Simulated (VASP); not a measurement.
**Al2HRu2: single point with PBE**

The system is Al2HRu2, a slab with vacuum.

```
CELL_PARAMETERS angstrom
2.99160 0.00000 0.00000
0.00000 2.99160 0.00000
0.00000 0.00000 23.48740
ATOMIC_POSITIONS crystal
Al 0.00000 0.00000 0.35977
Al 0.00000 0.00000 0.48714
Ru 0.50000 0.50000 0.42345
Ru 0.50000 0.50000 0.55082
H 0.50000 0.50000 0.64023
```

```yaml
Program: VASP 6.6.1
Task: single point
Functional: PBE
Potentials_or_basis: VASP PAW PBE potentials, release 64 (Al, Ru_pv, H)
Cutoff: 400 eV
k_mesh: 6 × 6 × 1
Occupations: fermi-dirac, width 0.1 eV
Spin: no spin polarisation
```

* Largest force: 2.449 eV/Å
* Band gap on the k mesh: zero (an odd number of electrons rules out a gap without spin polarisation)

Forces on the atoms (eV/Å):
```
Al   0.000  0.000  1.198
Al   0.000  0.000  0.155
Ru   0.000  0.000 -1.576
Ru   0.000  0.000  2.449
H    0.000  0.000 -2.226
```

Levels at points of the mesh, in eV from the Fermi level:
| k point | band 15 | band 16 | band 17 | band 18 | band 19 | band 20 |
| --- | --- | --- | --- | --- | --- | --- |
| (0.00, 0.00, 0.00) | -1.17 | -0.02 | -0.02 | 0.13 | 0.19 | 0.60 |
| (0.50, 0.00, 0.00) | -0.77 | -0.77 | -0.70 | 0.17 | 0.25 | 0.31 |
| (0.50, 0.50, 0.00) | 0.31 | 0.31 | 1.48 | 1.50 | 1.65 | 2.11 |

It took 83 s on 1 thread of Intel Xeon 8481C (shared host), peak memory 0.26 GiB.
